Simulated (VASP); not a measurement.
Write the native input for VASP 6.6.1 that does the following.

| Item | Value |
| --- | --- |
| Task | relaxation of cell and atoms |
| Functional | PBE |
| Potentials or basis | VASP PAW PBE potentials, release 64 (Bi_d, Mo_sv) |
| Cutoff | 600 eV |
| k mesh | 16 × 16 × 16 |
| Occupations | gaussian, width 0.1 eV |
| Spin | no spin polarisation |
| Dipole correction | no |
| Further INCAR settings | ALGO = Fast; EDIFF = 1e-06; IBRION = 2; EDIFFG = -0.01; NSW = 100; ISIF = 3 |

The structure of BiMo3 lies in POSCAR:

```
BiMo3
1.0
   -1.9768625590      1.9768625590      4.5187103479
    1.9768625590     -1.9768625590      4.5187103479
    1.9768625590      1.9768625590     -4.5187103479
Bi Mo
1 3
Direct
    0.0000000000      0.0000000000      0.0000000000
    0.5000000000      0.5000000000      0.0000000000
    0.2500000000      0.7500000000      0.5000000000
    0.7500000000      0.2500000000      0.5000000000
```

The input as run:

INCAR

```
ALGO     = Fast           # electronic algorithm
EDIFF    = 1E-6           # SCF threshold, eV
EDIFFG   = -0.01          # ionic threshold
ENCUT    = 600            # plane-wave cutoff, eV
GGA      = PE             # functional
IBRION   = 2              # ionic algorithm
ISIF     = 3              # what is computed and relaxed
ISMEAR   = 0              # smearing method
KPAR     = 2            
LASPH    = T              # aspherical terms in the spheres
LCHARG   = F              # write CHGCAR
LREAL    = F              # projectors in reciprocal space
LWAVE    = F              # write WAVECAR
NELM     = 60             # most SCF steps
NSW      = 100            # ionic steps
PREC     = Accurate       # precision mode
SIGMA    = 0.1            # smearing width, eV
```

KPOINTS

```
k-points
0
Gamma
  16 16 16
```

Potentials or basis: VASP PAW PBE potentials, release 64 (Bi_d, Mo_sv).

Launch:

```bash
$ cat potpaw_PBE.64/Bi_d/POTCAR potpaw_PBE.64/Mo_sv/POTCAR > POTCAR
$ mpirun -np 2 vasp_std > vasp.out
```

Results of the run:

```yaml
Relaxed_volume: 17.69 Å³/atom
Relaxed_cell: a = 5.317 Å, b = 5.317 Å, c = 5.317 Å, α = 136.32°, β = 136.32°, γ = 63.49°
Space_group_after_relaxing_to_0.1_Å: I4/mmm (No. 139)
Energy_gained_by_relaxing: 0.0 meV/atom
Ionic_steps: 3
Pressure_after_relaxing: 0.0 GPa
Band_gap_on_the_k_mesh: zero (an odd number of electrons rules out a gap without spin polarisation)
```

Caveat: spin-orbit coupling is left out, which moves the levels of the heavy elements.

It took 16 min on 2 MPI ranks on Intel(R) Xeon(R) 6975P-C (Granite Rapids), on a shared host, peak memory 0.91 GiB a rank.
